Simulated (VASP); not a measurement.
# NaSrBr3 (Cmmm) in VASP: a series of runs, part 2 of 2

VASP 6.6.1. The steps go on from the part before.

### 3 Single point, r2SCAN (shear xy strain +4.0%)

Input file POSCAR:

```
NaSrBr3
1.0
    5.9276796455      0.1185535929      0.0000000000
    0.1185535929      5.9276796455      0.0000000000
    0.0000000000      0.0000000000      5.9276796455
Na Sr Br
1 1 3
Direct
    0.0000000000      0.0000000000      0.0000000000
    0.5000000000      0.5000000000      0.5000000000
    0.5000000000      0.5000000000      0.0000000000
    0.5000000000      0.0000000000      0.5000000000
    0.0000000000      0.5000000000      0.5000000000
```

Input file INCAR.step1:

```
SYSTEM = NaSrBr3
PREC = Accurate
ENCUT = 520
ISMEAR = 0
SIGMA = 0.01
LREAL = .False.
LASPH = .True.
NELM = 100
NBANDS = 27
GGA = PE
ALGO = Normal
EDIFF = 1E-4
LWAVE = .True.
LCHARG = .False.
```

Input file INCAR.step2:

```
SYSTEM = NaSrBr3
PREC = Accurate
ENCUT = 520
EDIFF = 1E-6
ISMEAR = 0
SIGMA = 0.01
LREAL = .False.
LASPH = .True.
NELM = 100
ALGO = Normal
ISIF = 2
LWAVE = .False.
LCHARG = .False.
METAGGA = R2SCAN
LMIXTAU = .True.
NBANDS = 27
ISTART = 1
```

Input file KPOINTS:

```
Automatic mesh
0
Gamma
  4 4 4
  0 0 0
```

Potentials or basis: VASP PAW PBE potentials, release 64 (Na_pv, Sr_sv, Br).

Run with:

```
> cat potpaw_PBE.64/Na_pv/POTCAR potpaw_PBE.64/Sr_sv/POTCAR potpaw_PBE.64/Br/POTCAR > POTCAR
> cp INCAR.step1 INCAR
> mpirun -np 1 vasp_std > vasp.out
> cp INCAR.step2 INCAR
> mpirun -np 1 vasp_std > vasp.out
```

OUTCAR:

```text
SYSTEM = NaSrBr3
   PREC = Accurate
   ENCUT = 520
   EDIFF = 1E-6
   ISMEAR = 0
   LREAL = .False.
   LASPH = .True.
   NELM = 100
   ISIF = 2
   METAGGA = R2SCAN
   ISTART = 1

 ion  position               nearest neighbor table
   1  0.000  0.000  0.000-
   2  0.500  0.500  0.500-   3 2.96   3 2.96   5 2.96   4 2.96   4 2.96   5 2.96
   3  0.500  0.500  0.000-   2 2.96   2 2.96
   4  0.500  0.000  0.500-   2 2.96   2 2.96
   5  0.000  0.500  0.500-   2 2.96   2 2.96

  LATTYP: Found a base centered orthorhombic cell.
 ALAT       =     8.2153448491
 B/A-ratio  =     1.0408163265
 C/A-ratio  =     0.7215375318

  Lattice vectors:

 A1 = (  -0.1185535929,  -5.9276796455,   0.0000000000)
 A2 = (   5.9276796455,   0.1185535929,   0.0000000000)
 A3 = (   0.0000000000,   0.0000000000,   5.9276796455)

Analysis of symmetry for initial positions (statically):
=====================================================================
 Subroutine PRICEL returns:
 Original cell was already a primitive cell.

 Routine SETGRP: Setting up the symmetry group for a
 base centered orthorhombic supercell.

 Subroutine GETGRP returns: Found  8 space group operations
 (whereof  8 operations were pure point group operations)
 out of a pool of  8 trial point group operations.

The static configuration has the point symmetry D_2h.

Analysis of symmetry for dynamics (positions and initial velocities):
=====================================================================
 Subroutine PRICEL returns:
 Original cell was already a primitive cell.

 Routine SETGRP: Setting up the symmetry group for a
 base centered orthorhombic supercell.

 Subroutine GETGRP returns: Found  8 space group operations
 (whereof  8 operations were pure point group operations)
 out of a pool of  8 trial point group operations.

The dynamic configuration has the point symmetry D_2h.

 Subroutine INISYM returns: Found  8 space group operations
 (whereof  8 operations are pure point group operations),
 and found     1 'primitive' translations

----------------------------------------------------------------------------------------

                                     Primitive cell

  volume of cell :     208.1999

  direct lattice vectors                    reciprocal lattice vectors
     5.927679645  0.118553593  0.000000000     0.168767582 -0.003375352  0.000000000
     0.118553593  5.927679645  0.000000000    -0.003375352  0.168767582  0.000000000
     0.000000000  0.000000000  5.927679645     0.000000000  0.000000000  0.168700075

  length of vectors
     5.928865063  5.928865063  5.927679645     0.168801332  0.168801332  0.168700075

  position of ions in fractional coordinates (direct lattice)
     0.000000000  0.000000000  0.000000000
     0.500000000  0.500000000  0.500000000
     0.500000000  0.500000000  0.000000000
     0.500000000  0.000000000  0.500000000
     0.000000000  0.500000000  0.500000000

  ion indices of the primitive-cell ions
[... 21 lines left out ...]

  Length of vectors
     0.042200333  0.042200333  0.042175019

  Shift w.r.t. Gamma in fractional coordinates (k-lattice)
     0.000000000  0.000000000  0.000000000

 Subroutine IBZKPT returns following result:
 ===========================================

 Found     21 irreducible k-points:

 Following reciprocal coordinates:
            Coordinates               Weight
  0.000000  0.000000  0.000000      1.000000
  0.250000  0.000000  0.000000      4.000000
  0.500000  0.000000  0.000000      2.000000
  0.250000  0.250000  0.000000      2.000000
  0.500000  0.250000  0.000000      4.000000
 -0.250000  0.250000  0.000000      2.000000
[... 13 lines left out ...]
 -0.250000  0.250000  0.500000      2.000000
  0.500000  0.500000  0.500000      1.000000
   k-points           NKPTS =     21   k-points in BZ     NKDIM =     21   number of bands    NBANDS=     27
   number of dos      NEDOS =    301   number of ions     NIONS =      5
   total plane-waves  NPLWV = 110592
   dimension x,y,z NGX =    48 NGY =   48 NGZ =   48
   dimension x,y,z NGXF=    96 NGYF=   96 NGZF=   96
   ions per type =               1   1   3
   NGX,Y,Z   is equivalent  to a cutoff of  13.46, 13.46, 13.46 a.u.
   NGXF,Y,Z  is equivalent  to a cutoff of  26.92, 26.92, 26.92 a.u.
 SYSTEM =  NaSrBr3
   PREC   = accura    normal or accurate (medium, high low for compatibility)
   ISTART =      1    job   : 0-new  1-cont  2-samecut
   ICHARG =      0    charge: 1-file 2-atom 10-const
   ISPIN  =      1    spin polarized calculation?
   LNONCOLLINEAR =      F non collinear calculations
   LSORBIT =      F    spin-orbit coupling
   LASPH  =      T    aspherical Exc in radial PAW
   ENCUT  =  520.0 eV  38.22 Ry    6.18 a.u.  11.02 11.02 11.02*2*pi/ulx,y,z
   NELM   =    100;   NELMIN=  2; NELMDL=  0     # of ELM steps
   EDIFF  = 0.1E-05   stopping-criterion for ELM
   LREAL  =      F    real-space projection
   EDIFFG = 0.1E-04   stopping-criterion for IOM
   NSW    =      0    number of steps for IOM
   IBRION =     -1    ionic relax: 0-MD 1-quasi-New 2-CG
   NFREE  =      0    steps in history (QN), initial steepest desc. (CG)
   ISIF   =      2    stress and relaxation
   ISYM   =      2    0-nonsym 1-usesym 2-fastsym
   POTIM  = 0.5000    time-step for ionic-motion
   TEBEG  =    0.0;   TEEND  =   0.0 temperature during run
   PSTRESS=    0.0 pullay stress
   NELECT =      38.0000    total number of electrons
   NUPDOWN=      -1.0000    fix difference up-down
   EMIN   =  10.00;   EMAX   =-10.00  energy-range for DOS
   EFERMI =   0.00;   METHOD = LEGACY
   ISMEAR =     0;   SIGMA  =   0.01  broadening in eV -4-tet -1-fermi 0-gaus
   EFERMI_NEDOS =   21; number of points for ismear=-14 and -15
   IALGO  =     38    algorithm
   IMIX   =      4    mixing-type and parameters
     AMIX     =   0.40;   BMIX     =  1.00
     AMIX_MAG =   1.60;   BMIX_MAG =  1.00
  volume/ion in A,a.u.               =      41.64       281.00
  Fermi-wavevector in a.u.,A,eV,Ry     =   0.928630  1.754856 11.733026  0.862353
  Thomas-Fermi vector in A             =   2.054827
   LORBIT       =      0    0 simple, 1 ext, 2 COOP (PROOUT), +10 PAW based schemes
   METAGGA = R2SCAN    functional components
   LHFCALC =     F    Hartree Fock is set to
   AEXX    =    0.0000 exact exchange contribution
   IVDW    =     0    specifies the selected vdW correction
   LEPSILON=     F    determine dielectric tensor
   LRPA    =     F    only Hartree local field effects (RPA)
 non-spin polarized calculation
 Gauss-broadening in eV      SIGMA  =   0.01
  energy-cutoff  :      520.00
  volume of cell :      208.20
 maximum number of plane-waves:      5634
 NGX is ok and might be reduce to    48

 number of electron      38.0000001 magnetization

 Free energy of the ion-electron system (eV)
  ---------------------------------------------------
  ext. energy  EPLUGINS =         0.00000000
  ---------------------------------------------------
  free energy    TOTEN  =       -68.04291583 eV

  energy without entropy =      -68.04291583  energy(sigma->0) =      -68.04291583

 E-fermi :  -1.8719     XC(G=0):  -7.0018

 val. band max:       -1.9388687037   @ k =   0.5000   0.5000   0.5000
 cond. band min:       1.7562434489   @ k =   0.0000   0.0000   0.0000
 fundamental gap:      3.6951121525
 Fermi energy:        -1.8719064392

 k-point     1 :       0.0000    0.0000    0.0000
  band No.  band energies     occupation
      1     -35.9951      2.00000
      2     -26.7212      2.00000
      3     -26.7203      2.00000
      4     -26.7194      2.00000
      5     -17.4775      2.00000
      6     -17.4721      2.00000
[... 619 lines left out ...]
     26       6.2276      0.00000
     27       6.4025      0.00000

------------------------ aborting loop because EDIFF is reached ----------------------------------------

  FORCE on cell =-STRESS in cart. coord.  units (eV):
  Direction    XX          YY          ZZ          XY          YZ          ZX
  --------------------------------------------------------------------------------------
  -------------------------------------------------------------------------------------
  Total        0.0595592      0.0595592      0.0842240     -0.1657580      0.0000000      0.0000000
  in kB        0.4583305      0.4583305      0.6481358     -1.2755712      0.0000000      0.0000000
  external PRESSURE =       0.5215989 kB  Pullay stress =       0.0000000 kB

 VOLUME and BASIS-vectors are now :
 -----------------------------------------------------------------------------
  energy-cutoff  :      520.00
  volume of cell :      208.20
      direct lattice vectors                 reciprocal lattice vectors
     5.927679645  0.118553593  0.000000000     0.168767582 -0.003375352  0.000000000
     0.118553593  5.927679645  0.000000000    -0.003375352  0.168767582  0.000000000
     0.000000000  0.000000000  5.927679645     0.000000000  0.000000000  0.168700075

 POSITION                                       TOTAL-FORCE (eV/Angst)
 -----------------------------------------------------------------------------------
      0.00000      0.00000      0.00000        -0.000000      0.000000      0.000000
      3.02312      3.02312      2.96384        -0.000000      0.000000      0.000000
      3.02312      3.02312      0.00000         0.000000      0.000000      0.000000
      2.96384      0.05928      2.96384        -0.000000      0.000000      0.000000
      0.05928      2.96384      2.96384        -0.000000      0.000000      0.000000
 -----------------------------------------------------------------------------------
    total drift:                                0.000000     -0.000000     -0.000000

  FREE ENERGIE OF THE ION-ELECTRON SYSTEM (eV)
  ---------------------------------------------------
  free  energy   TOTEN  =       -68.0429158282 eV

  energy  without entropy=      -68.0429158282  energy(sigma->0) =      -68.04291583
```

Wall time 8.6 min (1 thread of Intel Xeon 8481C, shared host); peak memory 0.44 GiB.

Results:

- Free energy: -68.0429 eV
- Pressure: 0.1 GPa
- Band gap on the k mesh: 3.70 eV (least direct gap 3.91 eV)

Stress tensor (GPa, compression positive):
```
 0.05 -0.13  0.00
-0.13  0.05  0.00
 0.00  0.00  0.06
```

Caveat: the cell differs from its parent crystal (shear xy strain +4.0%); the PAW data sets were made with another functional, which shifts forces and pressure a little.
